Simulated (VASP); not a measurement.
Set up this calculation in VASP 6.6.1, as the native input.

```yaml
Task: single point
Functional: r2SCAN
Potentials_or_basis: VASP PAW PBE potentials, release 64 (Ti_sv, Al)
Cutoff: 520 eV
k_mesh: 16 × 16 × 16
Occupations: gaussian, width 0.15 eV
Spin: no spin polarisation
Dipole_correction: no
Further_INCAR_settings: ALGO = Normal; EDIFF = 1e-06; NBANDS = 14
```

The system is TiAl.

```
Ti Al
1.0
     2.86116    0.00000    0.00000
     0.00000    3.17906    0.00000
     0.00000    0.00000    3.17906
Ti Al
1 1
Direct
  0.00000 0.00000 0.00000
  0.50000 0.50000 0.50000
```

This cell differs from its parent crystal: strain -0.1000 x Voigt [1, 0, 0, 0, 0, 0].

The input as run:

POSCAR

```
TiAl
1.0
    2.8611576000      0.0000000000      0.0000000000
    0.0000000000      3.1790640000      0.0000000000
    0.0000000000      0.0000000000      3.1790640000
Ti Al
1 1
Direct
    0.0000000000      0.0000000000      0.0000000000
    0.5000000000      0.5000000000      0.5000000000
```

INCAR.step1

```
SYSTEM = TiAl
PREC = Accurate ; ENCUT = 520
ISMEAR = 0 ; SIGMA = 0.15
LREAL = .FALSE. ; LASPH = .TRUE.
NELM = 60 ; NBANDS = 14
GGA = PE ; ALGO = Normal
EDIFF = 1E-4 ; LWAVE = .TRUE.
LCHARG = .FALSE.
```

INCAR.step2

```
SYSTEM = TiAl
PREC = Accurate ; ENCUT = 520
EDIFF = 1E-6 ; ISMEAR = 0
SIGMA = 0.15 ; LREAL = .FALSE.
LASPH = .TRUE. ; NELM = 60
ALGO = Normal ; ISIF = 2
LWAVE = .FALSE. ; LCHARG = .FALSE.
METAGGA = R2SCAN ; LMIXTAU = .TRUE.
NBANDS = 14 ; ISTART = 1
```

KPOINTS

```
Automatic mesh
0
G
  16 16 16
  0 0 0
```

Potentials or basis: VASP PAW PBE potentials, release 64 (Ti_sv, Al).

The run is started by

```sh
$ cat potpaw_PBE.64/Ti_sv/POTCAR potpaw_PBE.64/Al/POTCAR > POTCAR
$ cp INCAR.step1 INCAR
$ mpirun -np 1 vasp_std > vasp.out
$ cp INCAR.step2 INCAR
$ mpirun -np 1 vasp_std > vasp.out
```

It gave:

- Pressure: 15.2 GPa
- Band gap on the k mesh: zero (an odd number of electrons rules out a gap without spin polarisation)

Caveat: the cell differs from its parent crystal (strain -0.1000 x Voigt [1, 0, 0, 0, 0, 0]); the cell stands under pressure; the PAW data sets were made with another functional, which shifts forces and pressure a little.

Run time: 3 min on 1 thread of Intel(R) Xeon(R) 6975P-C (Granite Rapids) (shared host), peak memory 0.29 GiB.
